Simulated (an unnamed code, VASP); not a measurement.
## Two plane-wave programs on Y3VCo

```
Y V Co
1.0
     4.60579    0.00000    0.00000
     0.00000    4.60579    0.00000
     0.00000    0.00000    4.60579
Y V Co
3 1 1
Direct
  0.00000 0.50000 0.50000
  0.50000 0.00000 0.50000
  0.50000 0.50000 0.00000
  0.00000 0.00000 0.00000
  0.50000 0.50000 0.50000
```

Alike in both runs: task relaxation of cell and atoms; functional PBE; k mesh 4 × 4 × 4; occupations gaussian, width 0.1 eV; collinear spin.

```csv
,VASP,unnamed code
version,VASP 6.6.1,unnamed code
potentials or method,"VASP PAW PBE potentials, release 64 (Y_sv, V_sv, Co), cutoff 600 eV","scalar-relativistic, plane waves, PAW"
valence electrons in the cell,55,63
```

|  | VASP | unnamed code | unnamed code less VASP |
| --- | --- | --- | --- |
| gap on the k mesh at the Fermi level, each at its own relaxed structure (eV) | none | none | - |
| net moment per atom (μB) | 0.82 | 0.82 | -0.001 |
| size of the moment on the site where the two differ most (μB) | 2.90 | 3.35 | +0.447 |
| relaxed volume (Å³/atom) | 27.39 | 27.32 | -0.067 |
| relaxed length of the cell vector where the two differ most in proportion (Å) | 5.154 | 5.150 | -0.0042 |

Site moments also hang on the region over which each program counts them. A gap of «none» marks a metal or a gap that the smearing closes. VASP's potentials hold 55 valence electrons a cell and the unnamed code's 63, so a difference there can come from the potentials and not from the codes.

Noted on VASP's run: the volume moved by over 15 %.

Cost of the runs:

|  | VASP | unnamed code |
| --- | --- | --- |
| wall time | not given | 57 s |
| run on | 1 core | 1 thread |
| processor | virtual AMD Turin | Arm Neoverse V2 |
| launch command | `mpirun -np 1 vasp_std > vasp.out` | `dft run input.yaml --threads 1 --pin off --max-ram 2560MiB --backend cpu --events-out ev --progress --plain --runs-dir out` |

Each time is that of a single run on a shared host, so it is rough. The unnamed code's time covers its whole relaxation, of 7 steps. The unnamed code was a development build. These times show the scale of the cost.
